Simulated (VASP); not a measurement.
Input of a VASP 6.6.1 run:

INCAR

```
SYSTEM = Mn
AGGAC = 1.0
AGGAX = 1.0
ALDAC = 0.0
ALDAX = 1.0
ALGO = Normal
EDIFF = 1E-6
ENCUT = 520
GGA = B5
ISIF = 2
ISMEAR = -1
LASPH = .TRUE.
LCHARG = .FALSE.
LREAL = .FALSE.
LWAVE = .FALSE.
NBANDS = 12
NELM = 60
PREC = Accurate
SIGMA = 0.1
```

The input KPOINTS:

```
k-points
0
G
  15 15 15
  0 0 0
```

POSCAR

```
Mn
1.0
    2.4039586179      0.0000000000      0.0000000000
    0.0000000000      2.4039586179      0.0000000000
    0.0000000000      0.0000000000      2.4039586179
Mn
1
Direct
    0.0000000000      0.0000000000      0.0000000000
```

Potentials or basis: VASP PAW PBE potentials, release 64 (Mn_pv).

The run is started by

```console
$ cat potpaw_PBE.64/Mn_pv/POTCAR > POTCAR
$ mpirun -np 1 vasp_std > vasp.out
```

(1) What does it give for the pressure?

Answers

(1) -16.4 GPa.

Caveat: the PAW data sets were made with another functional, which shifts forces and pressure a little; the run has no spin polarisation.

Cost: the BLYP single point behind this took 34 s (wall time) on one MPI rank of AMD EPYC 7R13. The host was shared with other jobs.
